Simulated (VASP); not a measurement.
# Fe3As (Fm-3m) in VASP: single point with r2SCAN

Aim: the single point of Fe3As with r2SCAN.

Everything below comes from runs of VASP 6.6.1. Logs are shortened: lines on timing, memory, paths and dates and some standing lists are left out, and cuts for length are marked.

### 1 The cell of the first run

The structure is cubic, space group Fm-3m (No. 225). Conventional cell: a = 5.868 Å, b = 5.868 Å, c = 5.868 Å, α = 90.00°, β = 90.00°, γ = 90.00°. Within 3.4 Å of As (site symmetry m-3m) lie 14 Fe at 2.54 to 2.93 Å. Within 3.4 Å of Fe (site symmetry m-3m) lie 8 Fe at 2.54 Å and 6 As at 2.93 Å. Within 3.4 Å of Fe (site symmetry -43m) lie 4 As at 2.54 Å and 10 Fe at 2.54 to 2.93 Å.

### 2 Single point, r2SCAN

Contents of POSCAR:

```
Fe3As
1.0
    0.0000000000      2.9340381400      2.9340381400
    2.9340381400      0.0000000000      2.9340381400
    2.9340381400      2.9340381400      0.0000000000
As Fe
1 3
Direct
    0.0000000000      0.0000000000      0.0000000000
    0.5000000000      0.5000000000      0.5000000000
    0.2500000000      0.2500000000      0.2500000000
    0.7500000000      0.7500000000      0.7500000000
```

Contents of INCAR.step1:

```
PREC = Accurate
ENCUT = 660
ISMEAR = -1
SIGMA = 0.1
LREAL = F
LASPH = T
NELM = 120
NBANDS = 22
GGA = PE
ALGO = Normal
EDIFF = 1E-5
LWAVE = T
LCHARG = F
GGA_COMPAT = F
```

Contents of INCAR.step2:

```
PREC = Accurate
ENCUT = 660
EDIFF = 1E-6
ISMEAR = -1
SIGMA = 0.1
LREAL = F
LASPH = T
NELM = 120
ALGO = Normal
ISIF = 2
LWAVE = F
LCHARG = F
METAGGA = R2SCAN
LMIXTAU = T
NBANDS = 22
ISTART = 1
GGA_COMPAT = F
```

Contents of KPOINTS:

```
Automatic mesh
0
Gamma
  10 10 10
```

Potentials or basis: VASP PAW PBE potentials, release 64 (As, Fe).

On the command line:

```console
> cat potpaw_PBE.64/As/POTCAR potpaw_PBE.64/Fe/POTCAR > POTCAR
> cp INCAR.step1 INCAR
> mpirun -np 1 vasp_std > vasp.out
> cp INCAR.step2 INCAR
> mpirun -np 1 vasp_std > vasp.out
```

OUTCAR:

```text
PREC = Accurate
   ENCUT = 660
   EDIFF = 1E-6
   ISMEAR = -1
   LREAL = F
   LASPH = T
   NELM = 120
   ISIF = 2
   METAGGA = R2SCAN
   ISTART = 1

 ion  position               nearest neighbor table
   1  0.000  0.000  0.000-   4 2.54   4 2.54   4 2.54   3 2.54   4 2.54   3 2.54   3 2.54   3 2.54
                             2 2.93   2 2.93   2 2.93   2 2.93   2 2.93   2 2.93
   2  0.500  0.500  0.500-   3 2.54   3 2.54   3 2.54   3 2.54   4 2.54   4 2.54   4 2.54   4 2.54
                             1 2.93   1 2.93   1 2.93   1 2.93   1 2.93   1 2.93
   3  0.250  0.250  0.250-   1 2.54   1 2.54   1 2.54   1 2.54   2 2.54   2 2.54   2 2.54   2 2.54
                             4 2.93   4 2.93   4 2.93   4 2.93   4 2.93   4 2.93
   4  0.750  0.750  0.750-   2 2.54   2 2.54   2 2.54   1 2.54   2 2.54   1 2.54   1 2.54   1 2.54
                             3 2.93   3 2.93   3 2.93   3 2.93   3 2.93   3 2.93

  LATTYP: Found a face centered cubic cell.
 ALAT       =     5.8680762800

  Lattice vectors:

 A1 = (   0.0000000000,   2.9340381400,   2.9340381400)
 A2 = (   2.9340381400,   0.0000000000,   2.9340381400)
 A3 = (   2.9340381400,   2.9340381400,   0.0000000000)

Analysis of symmetry for initial positions (statically):
=====================================================================
 Subroutine PRICEL returns:
 Original cell was already a primitive cell.

 Routine SETGRP: Setting up the symmetry group for a
 face centered cubic supercell.

 Subroutine GETGRP returns: Found 48 space group operations
 (whereof 48 operations were pure point group operations)
 out of a pool of 48 trial point group operations.

The static configuration has the point symmetry O_h .

Analysis of symmetry for dynamics (positions and initial velocities):
=====================================================================
 Subroutine PRICEL returns:
 Original cell was already a primitive cell.

 Routine SETGRP: Setting up the symmetry group for a
 face centered cubic supercell.

 Subroutine GETGRP returns: Found 48 space group operations
 (whereof 48 operations were pure point group operations)
 out of a pool of 48 trial point group operations.

The dynamic configuration has the point symmetry O_h .

 Subroutine INISYM returns: Found 48 space group operations
 (whereof 48 operations are pure point group operations),
 and found     1 'primitive' translations

----------------------------------------------------------------------------------------

                                     Primitive cell

  volume of cell :      50.5158

  direct lattice vectors                    reciprocal lattice vectors
     0.000000000  2.934038140  2.934038140    -0.170413599  0.170413599  0.170413599
     2.934038140  0.000000000  2.934038140     0.170413599 -0.170413599  0.170413599
     2.934038140  2.934038140  0.000000000     0.170413599  0.170413599 -0.170413599

  length of vectors
     4.149356530  4.149356530  4.149356530     0.295165012  0.295165012  0.295165012

  position of ions in fractional coordinates (direct lattice)
     0.000000000  0.000000000  0.000000000
     0.500000000  0.500000000  0.500000000
     0.250000000  0.250000000  0.250000000
     0.750000000  0.750000000  0.750000000

  ion indices of the primitive-cell ions
   primitive index   ion index
                 1           1
                 2           2
                 3           3
                 4           4

----------------------------------------------------------------------------------------

 KPOINTS: Automatic mesh

Automatic generation of k-mesh.
 Grid dimensions read from file:
 generate k-points for:   10   10   10

 Generating k-lattice:

  Cartesian coordinates                     Fractional coordinates (reciprocal lattice)
    -0.017041360  0.017041360  0.017041360     0.100000000  0.000000000  0.000000000
     0.017041360 -0.017041360  0.017041360     0.000000000  0.100000000  0.000000000
     0.017041360  0.017041360 -0.017041360     0.000000000  0.000000000  0.100000000

  Length of vectors
     0.029516501  0.029516501  0.029516501

  Shift w.r.t. Gamma in fractional coordinates (k-lattice)
     0.000000000  0.000000000  0.000000000

 Subroutine IBZKPT returns following result:
 ===========================================

 Found     47 irreducible k-points:

 Following reciprocal coordinates:
            Coordinates               Weight
  0.000000  0.000000  0.000000      1.000000
  0.100000  0.000000  0.000000      8.000000
  0.200000  0.000000  0.000000      8.000000
  0.300000  0.000000  0.000000      8.000000
  0.400000  0.000000  0.000000      8.000000
  0.500000  0.000000  0.000000      4.000000
[... 16 lines left out ...]
  0.300000  0.300000  0.000000      6.000000
  0.400000  0.300000  0.000000     24.000000
 [... further k-points ...]
   k-points           NKPTS =     47   k-points in BZ     NKDIM =     47   number of bands    NBANDS=     22
   number of dos      NEDOS =    301   number of ions     NIONS =      4
   total plane-waves  NPLWV =  46656
   dimension x,y,z NGX =    36 NGY =   36 NGZ =   36
   dimension x,y,z NGXF=    72 NGYF=   72 NGZF=   72
   ions per type =               1   3
   NGX,Y,Z   is equivalent  to a cutoff of  14.42, 14.42, 14.42 a.u.
   NGXF,Y,Z  is equivalent  to a cutoff of  28.85, 28.85, 28.85 a.u.
 SYSTEM =  unknown system
   PREC   = accura    normal or accurate (medium, high low for compatibility)
   ISTART =      1    job   : 0-new  1-cont  2-samecut
   ICHARG =      0    charge: 1-file 2-atom 10-const
   ISPIN  =      1    spin polarized calculation?
   LNONCOLLINEAR =      F non collinear calculations
   LSORBIT =      F    spin-orbit coupling
   LASPH  =      T    aspherical Exc in radial PAW
   ENCUT  =  660.0 eV  48.51 Ry    6.96 a.u.   8.69  8.69  8.69*2*pi/ulx,y,z
   NELM   =    120;   NELMIN=  2; NELMDL=  0     # of ELM steps
   EDIFF  = 0.1E-05   stopping-criterion for ELM
   LREAL  =      F    real-space projection
   EDIFFG = 0.1E-04   stopping-criterion for IOM
   NSW    =      0    number of steps for IOM
   IBRION =     -1    ionic relax: 0-MD 1-quasi-New 2-CG
   NFREE  =      0    steps in history (QN), initial steepest desc. (CG)
   ISIF   =      2    stress and relaxation
   ISYM   =      2    0-nonsym 1-usesym 2-fastsym
   POTIM  = 0.5000    time-step for ionic-motion
   TEBEG  =    0.0;   TEEND  =   0.0 temperature during run
   PSTRESS=    0.0 pullay stress
   NELECT =      29.0000    total number of electrons
   NUPDOWN=      -1.0000    fix difference up-down
   EMIN   =  10.00;   EMAX   =-10.00  energy-range for DOS
   EFERMI =   0.00;   METHOD = LEGACY
   ISMEAR =    -1;   SIGMA  =   0.10  broadening in eV -4-tet -1-fermi 0-gaus
   EFERMI_NEDOS =   21; number of points for ismear=-14 and -15
   IALGO  =     38    algorithm
   IMIX   =      4    mixing-type and parameters
     AMIX     =   0.40;   BMIX     =  1.00
     AMIX_MAG =   1.60;   BMIX_MAG =  1.00
  volume/ion in A,a.u.               =      12.63        85.22
  Fermi-wavevector in a.u.,A,eV,Ry     =   1.360604  2.571169 25.187693  1.851243
  Thomas-Fermi vector in A             =   2.487252
   LORBIT       =      0    0 simple, 1 ext, 2 COOP (PROOUT), +10 PAW based schemes
   METAGGA = R2SCAN    functional components
   LHFCALC =     F    Hartree Fock is set to
   AEXX    =    0.0000 exact exchange contribution
   IVDW    =     0    specifies the selected vdW correction
   LEPSILON=     F    determine dielectric tensor
   LRPA    =     F    only Hartree local field effects (RPA)
 non-spin polarized calculation
  energy-cutoff  :      660.00
  volume of cell :       50.52
 maximum number of plane-waves:      1968
   NGX = 17   NGY = 17   NGZ = 17

 number of electron      29.0000000 magnetization

 Free energy of the ion-electron system (eV)
  ---------------------------------------------------
  ext. energy  EPLUGINS =         0.00000000
  ---------------------------------------------------
  free energy    TOTEN  =       -54.57683157 eV

  energy without entropy =      -54.25439218  energy(sigma->0) =      -54.41561187

 E-fermi :   6.8279     XC(G=0): -13.5233

 val. band max:        6.8269256305   @ k =  -0.4000   0.1000   0.0000
 cond. band min:       6.8283899819   @ k =   0.5000   0.1000   0.0000
 fundamental gap:      0.0014643515
 Fermi energy:         6.8279230472

 k-point     1 :       0.0000    0.0000    0.0000
  band No.  band energies     occupation
      1      -7.2909      2.00000
      2       1.9787      2.00000
      3       1.9787      2.00000
      4       1.9787      2.00000
      5       3.3765      2.00000
      6       3.3765      2.00000
[... 14 lines left out ...]
     21      12.3418      0.00000
     22      12.3418      0.00000

 k-point     2 :       0.1000    0.0000    0.0000
  band No.  band energies     occupation
      1      -7.1936      2.00000
      2       1.6726      2.00000
      3       1.9550      2.00000
      4       1.9550      2.00000
      5       3.4793      2.00000
      6       3.4793      2.00000
[... 14 lines left out ...]
     21      11.7665      0.00000
     22      12.3218      0.00000

 k-point     3 :       0.2000    0.0000    0.0000
  band No.  band energies     occupation
      1      -6.9196      2.00000
      2       0.9497      2.00000
      3       1.9087      2.00000
      4       1.9087      2.00000
      5       3.7425      2.00000
      6       3.7425      2.00000
[... 14 lines left out ...]
     21      11.5577      0.00000
     22      12.1220      0.00000
[... 476 lines left out ...]
 k-point    23 :       0.3000    0.3000    0.0000
  band No.  band energies     occupation
      1      -6.3128      2.00000
      2      -0.0257      2.00000
      3       2.2665      2.00000
      4       2.2665      2.00000
      5       3.5741      2.00000
      6       3.6842      2.00000
[... 14 lines left out ...]
     21      11.7212      0.00000
     22      13.7617      0.00000

 k-point    24 :       0.4000    0.3000    0.0000
  band No.  band energies     occupation
      1      -6.0429      2.00000
      2      -0.2298      2.00000
      3       1.9810      2.00000
      4       2.2877      2.00000
      5       3.4126      2.00000
      6       3.6905      2.00000
[... 14 lines left out ...]
     21      11.8620      0.00000
     22      13.6965      0.00000

 [... further k-points ...]

------------------------ aborting loop because EDIFF is reached ----------------------------------------

  FORCE on cell =-STRESS in cart. coord.  units (eV):
  Direction    XX          YY          ZZ          XY          YZ          ZX
  --------------------------------------------------------------------------------------
  -------------------------------------------------------------------------------------
  Total       -8.1545534     -8.1545534     -8.1545534     -0.0000000     -0.0000000      0.0000000
  in kB     -258.6327420   -258.6327420   -258.6327420     -0.0000000     -0.0000000      0.0000000
  external PRESSURE =    -258.6327420 kB  Pullay stress =       0.0000000 kB

 VOLUME and BASIS-vectors are now :
 -----------------------------------------------------------------------------
  energy-cutoff  :      660.00
  volume of cell :       50.52
      direct lattice vectors                 reciprocal lattice vectors
     0.000000000  2.934038140  2.934038140    -0.170413599  0.170413599  0.170413599
     2.934038140  0.000000000  2.934038140     0.170413599 -0.170413599  0.170413599
     2.934038140  2.934038140  0.000000000     0.170413599  0.170413599 -0.170413599

 POSITION                                       TOTAL-FORCE (eV/Angst)
 -----------------------------------------------------------------------------------
      0.00000      0.00000      0.00000        -0.000000     -0.000000      0.000000
      2.93404      2.93404      2.93404        -0.000000     -0.000000      0.000000
      1.46702      1.46702      1.46702         0.000000      0.000000      0.000000
      4.40106      4.40106      4.40106         0.000000     -0.000000     -0.000000
 -----------------------------------------------------------------------------------
    total drift:                                0.000000      0.000000      0.000000

  FREE ENERGIE OF THE ION-ELECTRON SYSTEM (eV)
  ---------------------------------------------------
  free  energy   TOTEN  =       -54.5768315699 eV

  energy  without entropy=      -54.2543921760  energy(sigma->0) =      -54.41561187
```

It took 5.3 min on 1 thread of Intel Xeon Platinum 8259CL at 2.50GHz (Skylake/Cascade Lake), shared host; peak memory 0.26 GiB.

Results:

| Quantity | Value |
| --- | --- |
| Free energy | -54.5768 eV |
| Pressure | -25.9 GPa |
| Band gap on the k mesh | zero (an odd number of electrons rules out a gap without spin polarisation) |

Levels at points of the mesh, in eV from the Fermi level:
```csv
k point,band 12,band 13,band 14,band 15,band 16,band 17
"(0.00, 0.00, 0.00)",-0.46,-0.37,-0.03,-0.03,0.13,0.13
"(0.50, 0.00, 0.00)",-1.39,-0.17,-0.17,-0.03,-0.03,0.21
"(0.50, 0.50, 0.00)",-1.19,-0.64,-0.60,-0.03,0.09,0.32
```

Caveat: the cell stands under tension; the PAW data sets were made with another functional, which shifts forces and pressure a little; the run has no spin polarisation.
